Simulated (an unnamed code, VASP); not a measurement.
# Two plane-wave programs on HfBiBr2

```
Hf Bi Br
1.0
     6.01124    0.00000    0.00000
     0.00000    6.01124    0.00000
     0.00000    0.00000    2.70422
Hf Bi Br
1 1 2
Cartesian
  0.0000 0.0000 0.0000
  3.0056 3.0056 1.3521
  3.0056 0.0000 0.0000
  0.0000 3.0056 0.0000
```

Alike in both runs: task relaxation of cell and atoms; functional PBE; k mesh 4 × 4 × 6; occupations gaussian, width 0.1 eV; no spin polarisation.

```csv
,VASP,unnamed code
version,VASP 6.6.1,unnamed code
potentials or method,"VASP PAW PBE potentials, release 64 (Hf_pv, Bi_d, Br)","scalar-relativistic, plane waves, PAW"
plane-wave cutoff (eV),600,420
valence electrons in the cell,39,55
```

|  | VASP | unnamed code | unnamed code less VASP |
| --- | --- | --- | --- |
| gap on the k mesh at the Fermi level, each at its own relaxed structure (eV) | none | none | - |
| relaxed volume (Å³/atom) | 26.28 | 26.41 | +0.137 |
| relaxed length of the cell vector where the two differ most in proportion (Å) | 5.524 | 5.545 | +0.0214 |

A gap of «none» marks a metal or a gap that the smearing closes. VASP's potentials hold 39 valence electrons a cell and the unnamed code's 55, so a difference there can come from the potentials and not from the codes.

The k mesh is coarse, so the values compare programs but aren't converged. Neither program's run includes spin-orbit coupling.

Cost of the runs:

|  | VASP | unnamed code |
| --- | --- | --- |
| wall time | not given | 73 s |
| run on | 1 core | 1 thread |
| processor | Intel Xeon Platinum 8559C (Emerald Rapids) | Arm Neoverse V1 |
| launch command | `mpirun -np 1 vasp_std > vasp.out` | `dft run input.yaml --threads 1 --pin off --max-ram 2048MiB --backend cpu --events-out ev --progress --plain --runs-dir out` |

Each run was timed once on a host shared with other jobs, which can slow it. The unnamed code's time covers its whole relaxation, of 12 steps. The unnamed code was a development build.
